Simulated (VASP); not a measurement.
# Mn2ZnAs2 (P-3m1) in VASP: electric field gradients with PBE

Aim: the electric field gradients of Mn2ZnAs2 with PBE.

Program: VASP 6.6.1. These are calculated values, not measurements. Logs are shortened: lines on timing, memory, paths and dates and some standing lists are left out, and cuts for length are marked.

## Step 1: The cell of the first run

It takes space group P-3m1 (No. 164, trigonal). Conventional cell: a = 4.099 Å, b = 4.099 Å, c = 6.572 Å, α = 90.00°, β = 90.00°, γ = 120.00°. Mn (site symmetry 3m) has 4 As at 2.46 to 2.50 Å and 3 Mn at 2.88 Å and 3 Zn at 3.41 Å within 3.5 Å. Within 3.8 Å of Zn (site symmetry -3m) lie 6 As at 2.88 Å and 6 Mn at 3.41 Å. As (site symmetry 3m) has 4 Mn at 2.46 to 2.50 Å and 3 Zn at 2.88 Å within 3.3 Å.

## Step 2: Electric field gradients, PBE, collinear spin, antiferromagnetic start

INCAR

```
  PREC = Accurate
  ENCUT = 520
  EDIFF = 1E-8
  ISMEAR = -1
  SIGMA = 0.05
  LREAL = F
  LASPH = T
  NELM = 150
  ALGO = Normal
  ISIF = 2
  LWAVE = F
  LCHARG = F
  ISPIN = 2
  MAGMOM = 5 -5 0 0 0
  LORBIT = 11
  LMAXMIX = 4
  GGA = PE
  LEFG = T
  NBANDS = 36
```

KPOINTS

```
regular mesh
0
Gamma
  9 9 5
```

POSCAR

```
Mn2ZnAs2
1.0
    4.0990008097      0.0000000000      0.0000000000
   -2.0495004048      3.5498388313      0.0000000000
    0.0000000000      0.0000000000      6.5720000000
Mn Zn As
2 1 2
Direct
    0.3333333333      0.6666666667      0.3746239324
    0.6666666667      0.3333333333      0.6253760676
    0.0000000000      0.0000000000      0.0000000000
    0.3333333333      0.6666666667      0.7493838150
    0.6666666667      0.3333333333      0.2506161850
```

Potentials or basis: VASP PAW PBE potentials, release 64 (Mn_pv, Zn, As).

On the command line:

```bash
> cat potpaw_PBE.64/Mn_pv/POTCAR potpaw_PBE.64/Zn/POTCAR potpaw_PBE.64/As/POTCAR > POTCAR
> mpirun -np 1 vasp_std > vasp.out
```

OUTCAR:

```text
PREC = Accurate
   ENCUT = 520
   EDIFF = 1E-8
   ISMEAR = -1
   LREAL = F
   LASPH = T
   NELM = 150
   ISIF = 2
   ISPIN = 2
   LORBIT = 11
   GGA = PE

 ion  position               nearest neighbor table
   1  0.333  0.667  0.375-   4 2.46   5 2.50   5 2.50   5 2.50   2 2.88   2 2.88   2 2.88
   2  0.667  0.333  0.625-   5 2.46   4 2.50   4 2.50   4 2.50   1 2.88   1 2.88   1 2.88
   3  0.000  0.000  0.000-   4 2.88   5 2.88   4 2.88   5 2.88   5 2.88   4 2.88
   4  0.333  0.667  0.749-   1 2.46   2 2.50   2 2.50   2 2.50   3 2.88   3 2.88   3 2.88
   5  0.667  0.333  0.251-   2 2.46   1 2.50   1 2.50   1 2.50   3 2.88   3 2.88   3 2.88

  LATTYP: Found a hexagonal cell.
 ALAT       =     4.0990008097
 C/A-ratio  =     1.6033175657

  Lattice vectors:

 A1 = (   4.0990008097,   0.0000000000,   0.0000000000)
 A2 = (  -2.0495004048,   3.5498388313,   0.0000000000)
 A3 = (   0.0000000000,   0.0000000000,   6.5720000000)

Analysis of symmetry for initial positions (statically):
=====================================================================
 Subroutine PRICEL returns:
 Original cell was already a primitive cell.

 Routine SETGRP: Setting up the symmetry group for a
 hexagonal supercell.

 Subroutine GETGRP returns: Found 12 space group operations
 (whereof 12 operations were pure point group operations)
 out of a pool of 24 trial point group operations.

The static configuration has the point symmetry D_3d.

Analysis of symmetry for dynamics (positions and initial velocities):
=====================================================================
 Subroutine PRICEL returns:
 Original cell was already a primitive cell.

 Routine SETGRP: Setting up the symmetry group for a
 hexagonal supercell.

 Subroutine GETGRP returns: Found 12 space group operations
 (whereof 12 operations were pure point group operations)
 out of a pool of 24 trial point group operations.

The dynamic configuration has the point symmetry D_3d.

Analysis of structural, dynamic, and magnetic symmetry:
=====================================================================
 Subroutine PRICEL returns:
 Original cell was already a primitive cell.

 Routine SETGRP: Setting up the symmetry group for a
 hexagonal supercell.

 Subroutine GETGRP returns: Found 12 space group operations
 (whereof 12 operations were pure point group operations)
 out of a pool of 24 trial point group operations.

The overall configuration has the point symmetry D_3d.

 Subroutine INISYM returns: Found 12 space group operations
 (whereof 12 operations are pure point group operations),
 and found     1 'primitive' translations

----------------------------------------------------------------------------------------

                                     Primitive cell

  volume of cell :      95.6278

  direct lattice vectors                    reciprocal lattice vectors
     4.099000810  0.000000000  0.000000000     0.243961894  0.140851465  0.000000000
    -2.049500405  3.549838831  0.000000000     0.000000000  0.281702930  0.000000000
     0.000000000  0.000000000  6.572000000     0.000000000  0.000000000  0.152160682

  length of vectors
     4.099000810  4.099000810  6.572000000     0.281702930  0.281702930  0.152160682

  position of ions in fractional coordinates (direct lattice)
     0.333333333  0.666666667  0.374623932
     0.666666667  0.333333333  0.625376068
     0.000000000  0.000000000  0.000000000
     0.333333333  0.666666667  0.749383815
     0.666666667  0.333333333  0.250616185

  ion indices of the primitive-cell ions
   primitive index   ion index
                 1           1
                 2           2
                 3           3
                 4           4
                 5           5

----------------------------------------------------------------------------------------

 KPOINTS: regular mesh
[... 90 lines left out ...]
  Fermi-wavevector in a.u.,A,eV,Ry     =   1.301050  2.458627 23.030990  1.692730
  Thomas-Fermi vector in A             =   2.432209
   LORBIT       =     11    0 simple, 1 ext, 2 COOP (PROOUT), +10 PAW based schemes
   GGA     = PE    functional components
   LHFCALC =     F    Hartree Fock is set to
   AEXX    =    0.0000 exact exchange contribution
   IVDW    =     0    specifies the selected vdW correction
   LEPSILON=     F    determine dielectric tensor
   LRPA    =     F    only Hartree local field effects (RPA)
 spin polarized calculation
  energy-cutoff  :      520.00
  volume of cell :       95.63
 maximum number of plane-waves:      2599
   NGX = 15   NGY = 15   NGZ = 25

 number of electron      48.0000060 magnetization      -0.0000000

 number of electron      48.0000060 magnetization       0.0000000

 Free energy of the ion-electron system (eV)
  ---------------------------------------------------
  ext. energy  EPLUGINS =         0.00000000
  ---------------------------------------------------
  free energy    TOTEN  =       -28.27928033 eV

  energy without entropy =      -28.25478118  energy(sigma->0) =      -28.26703075

 E-fermi :   4.8343     XC(G=0): -10.4444

 val. band max:        4.8251016517   @ k =  -0.2222  -0.4444   0.4000
 cond. band min:       4.8488786798   @ k =   0.0000   0.4444   0.4000
 fundamental gap:      0.0237770281
 Fermi energy:         4.8342559949

 spin component 1

 k-point     1 :       0.0000    0.0000    0.0000
  band No.  band energies     occupation
      1     -45.1912      1.00000
      2     -45.1912      1.00000
      3     -44.9747      1.00000
      4     -41.4191      1.00000
      5     -41.4191      1.00000
      6     -41.4185      1.00000
[... 925 lines left out ...]
     35      11.4572      0.00000
     36      12.2686      0.00000

 [... further k-points ...]

 spin component 2

 k-point     1 :       0.0000    0.0000    0.0000
  band No.  band energies     occupation
      1     -45.1912      1.00000
      2     -45.1912      1.00000
      3     -44.9747      1.00000
      4     -41.4191      1.00000
      5     -41.4191      1.00000
      6     -41.4185      1.00000
[... 925 lines left out ...]
     35      11.4572      0.00000
     36      12.2686      0.00000

 [... further k-points ...]

------------------------ aborting loop because EDIFF is reached ----------------------------------------

  FORCE on cell =-STRESS in cart. coord.  units (eV):
  Direction    XX          YY          ZZ          XY          YZ          ZX
  --------------------------------------------------------------------------------------
  -------------------------------------------------------------------------------------
  Total       -0.9173882     -0.9173882     -1.2978367     -0.0000000      0.0000000      0.0000000
  in kB      -15.3702008    -15.3702008    -21.7443510     -0.0000000      0.0000000      0.0000000
  external PRESSURE =     -17.4949175 kB  Pullay stress =       0.0000000 kB

 VOLUME and BASIS-vectors are now :
 -----------------------------------------------------------------------------
  energy-cutoff  :      520.00
  volume of cell :       95.63
      direct lattice vectors                 reciprocal lattice vectors
     4.099000810  0.000000000  0.000000000     0.243961894  0.140851465  0.000000000
    -2.049500405  3.549838831  0.000000000     0.000000000  0.281702930  0.000000000
     0.000000000  0.000000000  6.572000000     0.000000000  0.000000000  0.152160682

 POSITION                                       TOTAL-FORCE (eV/Angst)
 -----------------------------------------------------------------------------------
     -0.00000      2.36656      2.46203         0.000000      0.000000      0.154670
      2.04950      1.18328      4.10997        -0.000000      0.000000     -0.154670
      0.00000      0.00000      0.00000        -0.000000      0.000000     -0.000000
     -0.00000      2.36656      4.92495        -0.000000      0.000000      0.393156
      2.04950      1.18328      1.64705        -0.000000      0.000000     -0.393156
 -----------------------------------------------------------------------------------
    total drift:                                0.000000      0.000000     -0.000000

  FREE ENERGIE OF THE ION-ELECTRON SYSTEM (eV)
  ---------------------------------------------------
  free  energy   TOTEN  =       -28.2792803301 eV

  energy  without entropy=      -28.2547811758  energy(sigma->0) =      -28.26703075

 Electric field gradients (V/A^2)
---------------------------------------------------------------------
 ion       V_xx      V_yy      V_zz      V_xy      V_xz      V_yz
---------------------------------------------------------------------
   1       8.709     8.710   -17.418     0.001     0.000    -0.000
   2       8.709     8.710   -17.418     0.001     0.000    -0.000
   3       1.058     1.061    -2.119     0.003     0.000    -0.000
   4       1.672     1.672    -3.345    -0.000     0.000    -0.000
   5       1.672     1.672    -3.345    -0.000     0.000    -0.000
---------------------------------------------------------------------

 Electric field gradients after diagonalization (V/A^2)
 (convention: |V_zz| > |V_xx| > |V_yy|)
----------------------------------------------------------------------
 ion       V_xx      V_yy      V_zz     asymmetry (V_yy - V_xx)/ V_zz
----------------------------------------------------------------------
   1       8.710     8.708   -17.418       0.000
   2       8.710     8.708   -17.418       0.000
   3       1.062     1.056    -2.119       0.003
   4       1.673     1.672    -3.345       0.000
   5       1.673     1.672    -3.345       0.000
----------------------------------------------------------------------

           NMR quadrupolar parameters

 Cq : quadrupolar parameter    Cq=e*Q*V_zz/h
 eta: asymmetry parameters     (V_yy - V_xx)/ V_zz
 Q  : nuclear electric quadrupole moment in mb (millibarn)
----------------------------------------------------------------------
 ion       Cq(MHz)       eta       Q (mb)
----------------------------------------------------------------------
   1      -0.042       0.000       1.000
   2      -0.042       0.000       1.000
   3      -0.005       0.003       1.000
   4      -0.008       0.000       1.000
   5      -0.008       0.000       1.000
----------------------------------------------------------------------

 total charge

# of ion       s       p       d       tot
------------------------------------------
    1        0.291   6.232   5.029  11.551
    2        0.291   6.232   5.029  11.551
    3        0.526   0.253   9.765  10.544
    4        1.220   1.557   0.043   2.820
    5        1.220   1.557   0.043   2.820
--------------------------------------------------
tot          3.548  15.829  19.910  39.287

 magnetization (x)

# of ion       s       p       d       tot
------------------------------------------
    1        0.044   0.048   3.436   3.528
    2       -0.044  -0.048  -3.436  -3.528
    3        0.000   0.000   0.000   0.000
    4       -0.003   0.021  -0.008   0.009
    5        0.003  -0.021   0.008  -0.009
--------------------------------------------------
tot         -0.000   0.000   0.000  -0.000
```

Wall time 11 min (1 thread of Oxide Virtual Turin-like, shared host); peak memory 0.38 GiB.

What came out:

```
Free energy                                           : -28.2793 eV
Pressure                                              : -1.7 GPa
Largest force                                         : 0.393 eV/Å
Band gap on the k mesh                                : zero (filled and empty bands overlap)
Net moment                                            : 0.00 μB per cell
Site moments                                          : Mn +3.53, -3.53; Zn +0.00; As +0.01, -0.01 μB
Largest electric field gradient by atom               : Mn -17.4; Zn -2.1; As -3.3 V/Å²
Valence electrons inside the program's atomic spheres : Mn 11.55; Zn 10.54; As 2.82
```

Forces on the atoms (eV/Å):
```
Mn   0.000  0.000  0.155
Mn   0.000  0.000 -0.155
Zn   0.000  0.000  0.000
As   0.000  0.000  0.393
As   0.000  0.000 -0.393
```

Stress tensor (GPa, compression positive):
```
-1.54  0.00  0.00
 0.00 -1.54  0.00
 0.00  0.00 -2.17
```

Levels at points of the mesh, in eV from the Fermi level:
Spin up:
```tsv
k point	band 22	band 23	band 24	band 25	band 26	band 27
(0.00, 0.00, 0.00)	-0.47	0.44	0.44	0.56	1.27	1.27
```
Spin down:
```tsv
k point	band 20	band 21	band 22	band 23	band 24	band 25	band 26	band 27	band 28	band 29
(0.00, 0.00, 0.00)	-1.75	-1.75	-0.47	0.44	0.44	0.56	1.27	1.27	2.23	2.79
```

Electric field gradients, principal values (V/Å²):
| atom | least | middle | greatest (by size) |
| --- | --- | --- | --- |
| 1 Mn | 8.708 | 8.710 | -17.418 |
| 2 Mn | 8.708 | 8.710 | -17.418 |
| 3 Zn | 1.056 | 1.062 | -2.119 |
| 4 As | 1.672 | 1.673 | -3.345 |
| 5 As | 1.672 | 1.673 | -3.345 |

Caveat: the antiferromagnetic order is the one typed at the start, and another may lie lower; without QUAD_EFG the Cq values of the log hold for a quadrupole moment of 1 mb, not for the nuclei.

The gap in the log of VASP goes by the Fermi energy; the results here count the filled bands.